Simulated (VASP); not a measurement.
Zr9O16: single point with LDA

Zr9O16, a slab with vacuum:

```xyz
25
Lattice="7.2003 0.0000 0.0000 0.0000 5.2252 0.0000 0.0000 0.0000 17.4003" Properties=species:S:1:pos:R:3 pbc="T T T"
Zr    0.0000    0.0000    1.0000
Zr    1.8018    2.6930    2.5424
Zr    0.0960    0.1896    4.5792
Zr    1.9244    2.9185    6.0050
Zr    3.6002    0.0000    1.0000
Zr    5.4009    2.6604    2.5446
Zr    3.5213    0.2967    4.7428
Zr    5.3886    2.9391    5.9949
Zr    1.1654    0.2803    7.4191
O     1.8001    1.5768    1.0000
O     1.8001    4.1894    1.0000
O    -0.0198    3.7608    2.6203
O    -0.0099    1.0789    2.6959
O     1.7744    1.6509    4.4022
O     1.8332    4.2276    4.3182
O     0.0108    4.0896    6.4877
O    -0.0633    1.4782    6.4044
O     5.4003    1.5768    1.0000
O     5.4003    4.1894    1.0000
O     3.6192    3.6637    2.5217
O     3.6099    0.9978    2.7315
O     5.3937    1.6992    4.4737
O     5.3951    4.3629    4.5643
O     3.6093    4.0902    6.3506
O     3.6015    1.6282    6.3236
```

```
Program                : VASP 6.6.1
Task                   : single point
Functional             : LDA
Potentials or basis    : VASP PAW LDA potentials, release 64 (Zr_sv, O)
Cutoff                 : 520 eV
k mesh                 : 2 × 2 × 1
Occupations            : gaussian, width 0.05 eV
Spin                   : no spin polarisation
Dipole correction      : no
Further INCAR settings : ALGO = Normal; EDIFF = 1e-06; NBANDS = 120; NELMDL = -8
```

```json
{
  "Largest force": "4.149 eV/Å",
  "Band gap on the k mesh": "0.02 eV (least direct gap 0.13 eV)"
}
```

Forces on the atoms (eV/Å):
```
Zr  -0.052  0.700  3.850
Zr  -0.028  0.034  0.127
Zr  -0.003  0.005 -0.005
Zr  -0.005  0.015  0.064
Zr   0.023  0.556  4.111
Zr   0.003  0.064  0.101
Zr   0.019 -0.004  0.020
Zr  -0.017  0.038  0.132
Zr   0.087  0.017  0.044
O    0.047 -2.182 -2.511
O   -0.284  1.346 -1.678
O    0.013  0.028  0.028
O    0.000  0.057  0.034
O    0.012 -0.017 -0.015
O    0.000  0.004  0.000
O   -0.064  0.016  0.010
O   -0.002  0.057 -0.014
O   -0.026 -2.119 -2.567
O    0.302  1.330 -1.788
O   -0.022 -0.001 -0.003
O    0.013  0.020  0.046
O   -0.012 -0.068 -0.044
O   -0.002  0.026 -0.044
O   -0.001  0.023  0.042
O   -0.001  0.054  0.061
```

Levels at points of the mesh, in eV from the valence-band top:
```tsv
k point	band 100	band 101	band 102	band 103	band 104	band 105
(0.00, 0.00, 0.00)	-2.55	-0.66	-0.43	0.13	0.15	0.44
(0.50, 0.00, 0.00)	-2.58	-0.69	-0.45	0.26	0.49	0.54
(0.00, 0.50, 0.00)	-2.93	-0.32	0.00	0.13	0.34	0.46
(0.50, 0.50, 0.00)	-3.12	-0.48	-0.15	0.02	0.37	0.62
```

Run time: 12 min on 1 thread of AMD EPYC 9755 128-Core Processor, with other jobs on the host, peak memory 0.56 GiB.

Caveat: the k points lie up to 0.60 Å⁻¹ apart; there is no dipole correction, which matters where the two faces differ.
